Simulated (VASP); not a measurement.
Se, 2 atoms in the cell. The structure is cubic, space group Fd-3m (No. 227). The conventional cell has a = 6.251 Å, b = 6.251 Å, c = 6.251 Å, α = 90.00°, β = 90.00°, γ = 90.00°. Se (site symmetry -43m) has 4 Se at 2.71 Å within 3.6 Å. This isn't the form of Se at room conditions, which is trigonal, of chains.

| Property | Result |
| --- | --- |
| Program | VASP 6.6.1 |
| Task | single point |
| Functional | LDA |
| Potentials or basis | VASP PAW LDA potentials, release 64 (Se) |
| Cutoff | 500 eV |
| k mesh | 14 × 14 × 14 |
| Occupations | gaussian, width 0.15 eV |
| Spin | no spin polarisation |
| Dipole correction | no |
| Further INCAR settings | ALGO = Normal; EDIFF = 1e-06; NBANDS = 13 |

Potentials or basis: VASP PAW LDA potentials, release 64 (Se).

The run is started by

```bash
$ cat potpaw_LDA.64/Se/POTCAR > POTCAR
$ mpirun -np 1 vasp_std > vasp.out
```

Hardware: 1 thread of Intel Xeon 8481C, on a shared host.

**Question.** Estimate the wall time of this run.

**Answer.** Run time: 31 s on 1 thread of Intel Xeon 8481C, on a shared host, peak memory 0.19 GiB. Counts: scf iterations 10, k points 104.
